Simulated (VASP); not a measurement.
# Sn2TeS (P1) in VASP: single point with PBE

Aim: the single point of Sn2TeS with PBE.

Program: VASP 6.6.1. These are calculated values, not measurements. Logs are shortened: lines on timing, memory, paths and dates and some standing lists are left out, and cuts for length are marked.

### Step 1. The cell of the first run

The typed cell holds 8 atoms: a = 4.271 Å, b = 4.265 Å, c = 15.473 Å, α = 90.00°, β = 89.98°, γ = 119.94°.

### Step 2. Single point, PBE

File INCAR:

```
  ALGO = Normal
  EDIFF = 1E-6
  ENCUT = 500
  GGA = PE
  GGA_COMPAT = F
  ISIF = 2
  ISMEAR = 0
  LASPH = T
  LCHARG = F
  LREAL = F
  LWAVE = F
  NBANDS = 50
  NELM = 120
  PREC = Accurate
  SIGMA = 0.2
```

File KPOINTS:

```
k-points
0
Gamma
  6 6 2
```

File POSCAR:

```
Sn2TeS
1.0
    4.2709119451      0.0039611527      0.0016352297
   -2.1320561344      3.6936578140      0.0016226199
   -0.0003072335     -0.0072532950     15.4730253830
Sn Te S
4 2 2
Direct
    0.3305423630      0.6655985763      0.6198879957
    0.6688816937      0.3343124154      0.1198367592
    0.6627554532      0.3315768630      0.3519801796
    0.3371167434      0.6681113645      0.8521094753
    0.0021114269      0.0011816773      0.0084093448
   -0.0021227186     -0.0008271113      0.5083129676
    0.3302304852      0.6652498144      0.2697258757
    0.6704845531      0.3347964004      0.7697374020
```

Potentials or basis: VASP PAW PBE potentials, release 64 (Sn_d, Te, S).

The run is started by

```console
$ cat potpaw_PBE.64/Sn_d/POTCAR potpaw_PBE.64/Te/POTCAR potpaw_PBE.64/S/POTCAR > POTCAR
$ mpirun -np 1 vasp_std > vasp.out
```

OUTCAR:

```text
EDIFF = 1E-6
   ENCUT = 500
   GGA = PE
   ISIF = 2
   ISMEAR = 0
   LASPH = T
   LREAL = F
   NELM = 120
   PREC = Accurate

 ion  position               nearest neighbor table
   1  0.331  0.666  0.620-   6 3.01   6 3.01   6 3.01   4 3.59
   2  0.669  0.334  0.120-   5 3.01   5 3.01   5 3.01   3 3.59
   3  0.663  0.332  0.352-   7 2.77   7 2.77   7 2.78   6 3.45   6 3.46   6 3.46   2 3.59
   4  0.337  0.668  0.852-   8 2.77   8 2.77   8 2.78   5 3.45   5 3.45   5 3.46   1 3.59
   5  0.002  0.001  0.008-   2 3.01   2 3.01   2 3.01   4 3.45   4 3.45   4 3.46
   6  0.998  0.999  0.508-   1 3.01   1 3.01   1 3.01   3 3.45   3 3.46   3 3.46
   7  0.330  0.665  0.270-   3 2.77   3 2.77   3 2.78
   8  0.670  0.335  0.770-   4 2.77   4 2.77   4 2.78

  LATTYP: Found a base centered monoclinic cell.
 ALAT       =    62.3361456915
 B/A-ratio  =     0.0684166441
 C/A-ratio  =     0.2482191819
 COS(beta)  =    -0.9929253449

  Lattice vectors:

 A1 = (  -4.2702974781,   0.0105454373, -30.9476859957)
 A2 = (  -2.1382413437,  -3.6831123767, -30.9493086156)
 A3 = (  -0.0003072335,  -0.0072532950,  15.4730253830)

Analysis of symmetry for initial positions (statically):
=====================================================================
 Subroutine PRICEL returns:
 Original cell was already a primitive cell.

 Routine SETGRP: Setting up the symmetry group for a
 base centered monoclinic supercell.

 Subroutine GETGRP returns: Found  1 space group operations
 (whereof  1 operations were pure point group operations)
 out of a pool of  4 trial point group operations.

The static configuration has the point symmetry C_1 .

Analysis of symmetry for dynamics (positions and initial velocities):
=====================================================================
 Subroutine PRICEL returns:
 Original cell was already a primitive cell.

 Routine SETGRP: Setting up the symmetry group for a
 base centered monoclinic supercell.

 Subroutine GETGRP returns: Found  1 space group operations
 (whereof  1 operations were pure point group operations)
 out of a pool of  4 trial point group operations.

The dynamic configuration has the point symmetry C_1 .

 Subroutine INISYM returns: Found  1 space group operations
 (whereof  1 operations are pure point group operations),
 and found     1 'primitive' translations

----------------------------------------------------------------------------------------

                                     Primitive cell

  volume of cell :     244.2222

  direct lattice vectors                    reciprocal lattice vectors
     4.270911945  0.003961153  0.001635230     0.234016723  0.135079291  0.000067968
    -2.132056134  3.693657814  0.001622620    -0.000251013  0.270589392  0.000126839
    -0.000307234 -0.007253295 15.473025383    -0.000024705 -0.000042652  0.064628582

  length of vectors
     4.270914095  4.264829896 15.473027086     0.270204083  0.270589538  0.064628600

  position of ions in fractional coordinates (direct lattice)
     0.330542363  0.665598576  0.619887996
     0.668881694  0.334312415  0.119836759
     0.662755453  0.331576863  0.351980180
     0.337116743  0.668111364  0.852109475
     0.002111427  0.001181677  0.008409345
     0.997877281  0.999172889  0.508312968
     0.330230485  0.665249814  0.269725876
     0.670484553  0.334796400  0.769737402

  ion indices of the primitive-cell ions
   primitive index   ion index
                 1           1
                 2           2
                 3           3
                 4           4
                 5           5
                 6           6
                 7           7
                 8           8

----------------------------------------------------------------------------------------

 KPOINTS: k-points

Automatic generation of k-mesh.
 Grid dimensions read from file:
 generate k-points for:    6    6    2

 Generating k-lattice:

  Cartesian coordinates                     Fractional coordinates (reciprocal lattice)
     0.039002787  0.022513215  0.000011328     0.166666667 -0.000000000  0.000000000
    -0.000041835  0.045098232  0.000021140     0.000000000  0.166666667  0.000000000
    -0.000012353 -0.000021326  0.032314291     0.000000000  0.000000000  0.500000000

  Length of vectors
     0.045034014  0.045098256  0.032314300

  Shift w.r.t. Gamma in fractional coordinates (k-lattice)
     0.000000000  0.000000000  0.000000000

 Subroutine IBZKPT returns following result:
 ===========================================

 Found     40 irreducible k-points:

 Following reciprocal coordinates:
            Coordinates               Weight
  0.000000  0.000000  0.000000      1.000000
  0.166667  0.000000 -0.000000      2.000000
  0.333333  0.000000  0.000000      2.000000
  0.500000  0.000000 -0.000000      1.000000
 -0.000000  0.166667 -0.000000      2.000000
  0.166667  0.166667 -0.000000      2.000000
[... 16 lines left out ...]
  0.333333  0.000000  0.500000      2.000000
  0.500000  0.000000  0.500000      1.000000
 [... further k-points ...]
   k-points           NKPTS =     40   k-points in BZ     NKDIM =     40   number of bands    NBANDS=     50
   number of dos      NEDOS =    301   number of ions     NIONS =      8
   total plane-waves  NPLWV = 122880
   dimension x,y,z NGX =    32 NGY =   32 NGZ =  120
   dimension x,y,z NGXF=    64 NGYF=   64 NGZF=  240
   ions per type =               4   2   2
   NGX,Y,Z   is equivalent  to a cutoff of  12.46, 12.47, 12.89 a.u.
   NGXF,Y,Z  is equivalent  to a cutoff of  24.91, 24.95, 25.79 a.u.
 SYSTEM =  unknown system
   PREC   = accura    normal or accurate (medium, high low for compatibility)
   ISTART =      0    job   : 0-new  1-cont  2-samecut
   ICHARG =      2    charge: 1-file 2-atom 10-const
   ISPIN  =      1    spin polarized calculation?
   LNONCOLLINEAR =      F non collinear calculations
   LSORBIT =      F    spin-orbit coupling
   LASPH  =      T    aspherical Exc in radial PAW
   ENCUT  =  500.0 eV  36.75 Ry    6.06 a.u.   7.79  7.78 28.21*2*pi/ulx,y,z
   NELM   =    120;   NELMIN=  2; NELMDL= -5     # of ELM steps
   EDIFF  = 0.1E-05   stopping-criterion for ELM
   LREAL  =      F    real-space projection
   EDIFFG = 0.1E-04   stopping-criterion for IOM
   NSW    =      0    number of steps for IOM
   IBRION =     -1    ionic relax: 0-MD 1-quasi-New 2-CG
   NFREE  =      0    steps in history (QN), initial steepest desc. (CG)
   ISIF   =      2    stress and relaxation
   ISYM   =      2    0-nonsym 1-usesym 2-fastsym
   POTIM  = 0.5000    time-step for ionic-motion
   TEBEG  =    0.0;   TEEND  =   0.0 temperature during run
   PSTRESS=    0.0 pullay stress
   NELECT =      80.0000    total number of electrons
   NUPDOWN=      -1.0000    fix difference up-down
   EMIN   =  10.00;   EMAX   =-10.00  energy-range for DOS
   EFERMI =   0.00;   METHOD = LEGACY
   ISMEAR =     0;   SIGMA  =   0.20  broadening in eV -4-tet -1-fermi 0-gaus
   EFERMI_NEDOS =   21; number of points for ismear=-14 and -15
   IALGO  =     38    algorithm
   IMIX   =      4    mixing-type and parameters
     AMIX     =   0.40;   BMIX     =  1.00
     AMIX_MAG =   1.60;   BMIX_MAG =  1.00
  volume/ion in A,a.u.               =      30.53       206.01
  Fermi-wavevector in a.u.,A,eV,Ry     =   1.128521  2.132596 17.327843  1.273561
  Thomas-Fermi vector in A             =   2.265212
   LORBIT       =      0    0 simple, 1 ext, 2 COOP (PROOUT), +10 PAW based schemes
   GGA     = PE    functional components
   LHFCALC =     F    Hartree Fock is set to
   AEXX    =    0.0000 exact exchange contribution
   IVDW    =     0    specifies the selected vdW correction
   LEPSILON=     F    determine dielectric tensor
   LRPA    =     F    only Hartree local field effects (RPA)
 non-spin polarized calculation
 Gauss-broadening in eV      SIGMA  =   0.20
  energy-cutoff  :      500.00
  volume of cell :      244.22
 maximum number of plane-waves:      6242
   NGX = 15   NGY = 15   NGZ = 57

 number of electron      80.0000013 magnetization

 Free energy of the ion-electron system (eV)
  ---------------------------------------------------
  ext. energy  EPLUGINS =         0.00000000
  ---------------------------------------------------
  free energy    TOTEN  =       -32.31628448 eV

  energy without entropy =      -32.30847643  energy(sigma->0) =      -32.31238046

 E-fermi :   5.6971     XC(G=0):  -9.1693

 val. band max:        5.5082855380   @ k =   0.0000   0.0000   0.0000
 cond. band min:       5.8168438192   @ k =   0.5000   0.5000   0.0000
 fundamental gap:      0.3085582813
 Fermi energy:         5.6971021503

 k-point     1 :       0.0000    0.0000    0.0000
  band No.  band energies     occupation
      1     -16.0215      2.00000
      2     -16.0197      2.00000
      3     -16.0162      2.00000
      4     -16.0157      2.00000
      5     -16.0143      2.00000
      6     -16.0136      2.00000
[... 42 lines left out ...]
     49       8.5149      0.00000
     50       8.5700      0.00000

 k-point     2 :       0.1667    0.0000   -0.0000
  band No.  band energies     occupation
      1     -16.0216      2.00000
      2     -16.0198      2.00000
      3     -16.0170      2.00000
      4     -16.0153      2.00000
      5     -16.0136      2.00000
      6     -16.0115      2.00000
[... 42 lines left out ...]
     49       8.8438      0.00000
     50       8.8566      0.00000

 k-point     3 :       0.3333    0.0000    0.0000
  band No.  band energies     occupation
      1     -16.0272      2.00000
      2     -16.0253      2.00000
      3     -16.0148      2.00000
      4     -16.0129      2.00000
      5     -16.0118      2.00000
      6     -16.0096      2.00000
[... 42 lines left out ...]
     49       9.1190      0.00000
     50       9.5917      0.00000

 k-point     4 :       0.5000    0.0000   -0.0000
  band No.  band energies     occupation
      1     -16.0304      2.00000
      2     -16.0285      2.00000
      3     -16.0142      2.00000
      4     -16.0121      2.00000
      5     -16.0117      2.00000
      6     -16.0095      2.00000
[... 999 lines left out ...]
 k-point    23 :       0.3333    0.0000    0.5000
  band No.  band energies     occupation
      1     -16.0271      2.00000
      2     -16.0253      2.00000
      3     -16.0147      2.00000
      4     -16.0130      2.00000
      5     -16.0118      2.00000
      6     -16.0097      2.00000
[... 42 lines left out ...]
     49       9.6260      0.00000
     50       9.6420      0.00000

 k-point    24 :       0.5000    0.0000    0.5000
  band No.  band energies     occupation
      1     -16.0304      2.00000
      2     -16.0285      2.00000
      3     -16.0141      2.00000
      4     -16.0123      2.00000
      5     -16.0116      2.00000
      6     -16.0095      2.00000
[... 42 lines left out ...]
     49       9.9156      0.00000
     50      10.0030      0.00000

 [... further k-points ...]
[... 5 lines left out ...]
  --------------------------------------------------------------------------------------
  -------------------------------------------------------------------------------------
  Total       -0.0328138     -0.0207502     -0.0249790     -0.0191414     -0.0009829     -0.0028956
  in kB       -0.2152690     -0.1361280     -0.1638706     -0.1255740     -0.0064482     -0.0189964
  external PRESSURE =      -0.1717559 kB  Pullay stress =       0.0000000 kB

 VOLUME and BASIS-vectors are now :
 -----------------------------------------------------------------------------
  energy-cutoff  :      500.00
  volume of cell :      244.22
      direct lattice vectors                 reciprocal lattice vectors
     4.270911945  0.003961153  0.001635230     0.234016723  0.135079291  0.000067968
    -2.132056134  3.693657814  0.001622620    -0.000251013  0.270589392  0.000126839
    -0.000307234 -0.007253295 15.473025383    -0.000024705 -0.000042652  0.064628582

 POSITION                                       TOTAL-FORCE (eV/Angst)
 -----------------------------------------------------------------------------------
     -0.00757      2.45531      9.59316         0.005151      0.001655      0.017409
      2.14393      1.23662      1.85587        -0.005544      0.000236      0.029624
      2.12352      1.22480      5.44782         0.002267      0.001215      0.014957
      0.01508      2.46293     13.18635         0.000661      0.000186      0.006704
      0.00650      0.00431      0.13012         0.004205     -0.002362     -0.033084
      2.13140      3.69087      7.86839        -0.001974     -0.000862     -0.022503
     -0.00805      2.45656      4.17509         0.001002      0.001371     -0.010109
      2.14954      1.23370     11.91181        -0.005767     -0.001439     -0.002999
 -----------------------------------------------------------------------------------
    total drift:                                0.000004     -0.000042     -0.002047

  FREE ENERGIE OF THE ION-ELECTRON SYSTEM (eV)
  ---------------------------------------------------
  free  energy   TOTEN  =       -32.3162844820 eV

  energy  without entropy=      -32.3084764334  energy(sigma->0) =      -32.31238046
```

It took 8 min on 1 thread of Intel Xeon Platinum 8259CL at 2.50GHz (Skylake/Cascade Lake), shared host; peak memory 0.57 GiB.

Results:

```yaml
Free_energy: -32.3163 eV
Pressure: 0.0 GPa
Largest_force: 0.033 eV/Å
Band_gap_on_the_k_mesh: 0.31 eV (least direct gap 0.84 eV)
```

Forces in eV/Å, atoms in the order of the input:
```
Sn   0.005  0.002  0.017
Sn  -0.006  0.000  0.030
Sn   0.002  0.001  0.015
Sn   0.001  0.000  0.007
Te   0.004 -0.002 -0.033
Te  -0.002 -0.001 -0.023
S    0.001  0.001 -0.010
S   -0.006 -0.001 -0.003
```

Caveat: spin-orbit coupling is left out, which moves the levels of the heavy elements.
